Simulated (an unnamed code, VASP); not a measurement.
One calculation of GeSO, two programs

```
Ge O S
1.0
     3.15814    0.00000    0.00000
    -1.57907    2.73503    0.00000
     0.00000    0.00000   28.65269
Ge O S
1 1 1
Direct
  0.00000 0.00000 0.32002
  0.33333 0.66667 0.35167
  0.66667 0.33333 0.27063
```

Alike in both runs: task single point; functional PBE; k mesh 12 × 12 × 1; occupations fermi-dirac, width 0.02 eV; no spin polarisation.

|  | VASP | unnamed code |
| --- | --- | --- |
| version | VASP 6.6.1 | unnamed code |
| potentials or method | VASP PAW PBE potentials, release 64 (Ge_d, O, S) | plane waves, PAW |
| plane-wave cutoff (eV) | 520 | 420 |
| valence electrons in the cell | 26 | 26 |

|  | VASP | unnamed code | unnamed code less VASP |
| --- | --- | --- | --- |
| rms of the force components (eV/Å) | 0.212 | 0.212 | -0.0004 |

Atom by atom the forces differ by 0.024 eV/Å (rms over components). With one functional, cell and mesh, what is left measures potentials, basis and numerics. The unnamed code's warnings: xc potential rough in thin density.

Cost of the runs:

- unnamed code: 4.5 s of wall time on 4 threads of an Arm Neoverse V2, started by `dft run input.yaml --threads 4 --pin off --max-ram 5529MiB --backend cpu --events-out ev --progress --plain --runs-dir out`.

Each run was timed once on a host shared with other jobs, which can slow it. A run may also have computed things that aren't shown. The unnamed code was a development build. These times show the scale of the cost.
